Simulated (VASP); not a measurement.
Here is a VASP 6.6.1 calculation.

File POSCAR:

```
Sc3Al11
1.0
    4.0855365684      0.0000000000      0.0000000000
    0.0000000000      4.0855365684      0.0000000000
    0.0000000000      0.0000000000     27.2566097052
Al Sc
11 3
Direct
    0.0000000000      0.5000000000      0.2728800153
    0.5000000000      0.0000000000      0.2728800153
    0.5000000000      0.5000000000      0.3479525169
    0.0000000000      0.5000000000      0.4244054860
    0.5000000000      0.0000000000      0.4244054860
    0.5000000000      0.5000000000      0.4999999944
    0.0000000000      0.5000000000      0.5755945024
    0.5000000000      0.0000000000      0.5755945024
    0.5000000000      0.5000000000      0.6520474840
    0.0000000000      0.5000000000      0.7271200014
    0.5000000000      0.0000000000      0.7271200014
    0.0000000000      0.0000000000      0.3498421575
    0.0000000000      0.0000000000      0.4999999952
    0.0000000000      0.0000000000      0.6501578419
```

INCAR.step1

```
SYSTEM = Sc3Al11
PREC = Accurate
ENCUT = 520
ISMEAR = 0
SIGMA = 0.1
LREAL = .False.
LASPH = .True.
NELM = 80
LDIPOL = .True.
IDIPOL = 3
DIPOL = 0.5 0.5 0.500
NBANDS = 46
GGA = PE
ALGO = Normal
EDIFF = 1E-4
LWAVE = .True.
LCHARG = .False.
KPAR = 2
```

File INCAR.step2:

```
SYSTEM = Sc3Al11
PREC = Accurate
ENCUT = 520
EDIFF = 1E-6
ISMEAR = 0
SIGMA = 0.1
LREAL = .False.
LASPH = .True.
NELM = 80
ALGO = Normal
ISIF = 2
LWAVE = .False.
LCHARG = .True.
LDIPOL = .True.
IDIPOL = 3
DIPOL = 0.5 0.5 0.500
METAGGA = R2SCAN
LMIXTAU = .True.
LVHAR = .True.
LVACPOTAV = .True.
NBANDS = 46
ISTART = 1
KPAR = 2
```

File KPOINTS:

```
Automatic mesh
0
Gamma
  9 9 1
  0 0 0
```

Potentials or basis: VASP PAW PBE potentials, release 64 (Al, Sc_sv).

Launch:

```console
$ cat potpaw_PBE.64/Al/POTCAR potpaw_PBE.64/Sc_sv/POTCAR > POTCAR
$ cp INCAR.step1 INCAR
$ mpirun -np 2 vasp_std > vasp.out
$ cp INCAR.step2 INCAR
$ mpirun -np 2 vasp_std > vasp.out
```

Task: What does it give for the largest force?

Result: 0.008 eV/Å.

Task: Predict the band gap on the k mesh.

Result: Zero (bands 33 and 34 overlap by 1.70 eV).

Forces in eV/Å, atoms in the order of the input:
```
Al   0.000  0.000  0.001
Al   0.000  0.000  0.001
Al   0.000  0.000 -0.008
Al   0.000  0.000  0.003
Al   0.000  0.000  0.003
Al   0.000  0.000  0.000
Al   0.000  0.000 -0.003
Al   0.000  0.000 -0.003
Al   0.000  0.000  0.008
Al   0.000  0.000 -0.001
Al   0.000  0.000 -0.001
Sc   0.000  0.000  0.002
Sc   0.000  0.000  0.000
Sc   0.000  0.000 -0.002
```

Caveat: the PAW data sets were made with another functional, which shifts forces and pressure a little.

Cost: the r2SCAN single point behind this (14 atoms in its input) took 11 min of wall time on 2 MPI ranks of Intel Xeon 6975P-C (Granite Rapids). The host was shared, so the time is rough.
